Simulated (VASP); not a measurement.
Write the native input for VASP 6.6.1 that does the following.

```yaml
Task: electric field gradients
Functional: r2SCAN
Potentials_or_basis: VASP PAW PBE potentials, release 64 (Si)
Cutoff: 520 eV
k_mesh: 16 × 16 × 16
Occupations: fermi-dirac, width 0.08 eV
Spin: no spin polarisation
Dipole_correction: no
Further_INCAR_settings: ALGO = Normal; EDIFF = 1e-08; NBANDS = 11
```

Crystal: Si.

```
Si
1.0
    -2.41025    2.41025    1.35106
     2.41025   -2.41025    1.35106
     2.41025    2.41025   -1.35106
Si
2
Direct
  0.25000 0.75000 0.50000
  0.50000 0.50000 0.00000
```

The input as run:

POSCAR

```
Si
1.0
   -2.4102541710      2.4102541710      1.3510604995
    2.4102541710     -2.4102541710      1.3510604995
    2.4102541710      2.4102541710     -1.3510604995
Si
2
Direct
    0.2500000000      0.7500000000      0.5000000000
    0.5000000000      0.5000000000      0.0000000000
```

INCAR.step1

```
SYSTEM = Si
  ALGO = Normal
  EDIFF = 1E-4
  ENCUT = 520
  GGA = PE
  ISMEAR = -1
  LASPH = .True.
  LCHARG = .False.
  LREAL = .False.
  LWAVE = .True.
  NBANDS = 11
  NELM = 60
  PREC = Accurate
  SIGMA = 0.08
```

INCAR.step2

```
SYSTEM = Si
  ALGO = Normal
  EDIFF = 1E-8
  ENCUT = 520
  ISIF = 2
  ISMEAR = -1
  ISTART = 1
  LASPH = .True.
  LCHARG = .False.
  LEFG = .True.
  LMIXTAU = .True.
  LREAL = .False.
  LWAVE = .False.
  METAGGA = R2SCAN
  NBANDS = 11
  NELM = 60
  PREC = Accurate
  SIGMA = 0.08
```

KPOINTS

```
k-points
0
Gamma
  16 16 16
  0 0 0
```

Potentials or basis: VASP PAW PBE potentials, release 64 (Si).

Command:

```sh
$ cat potpaw_PBE.64/Si/POTCAR > POTCAR
$ cp INCAR.step1 INCAR
$ mpirun -np 1 vasp_std > vasp.out
$ cp INCAR.step2 INCAR
$ mpirun -np 1 vasp_std > vasp.out
```

It gave:

- Pressure: -2.9 GPa
- Band gap on the k mesh: zero (bands 4 and 5 overlap by 6.50 eV)
- Largest electric field gradient by atom: Si +19.4 V/Å²

Caveat: without QUAD_EFG the Cq values of the log hold for a quadrupole moment of 1 mb, not for the nuclei; the PAW data sets were made with another functional, which shifts forces and pressure a little.

Run time: 5.5 min on 1 thread of Intel(R) Xeon(R) 6975P-C (Granite Rapids), with other jobs on the host, peak memory 0.22 GiB.
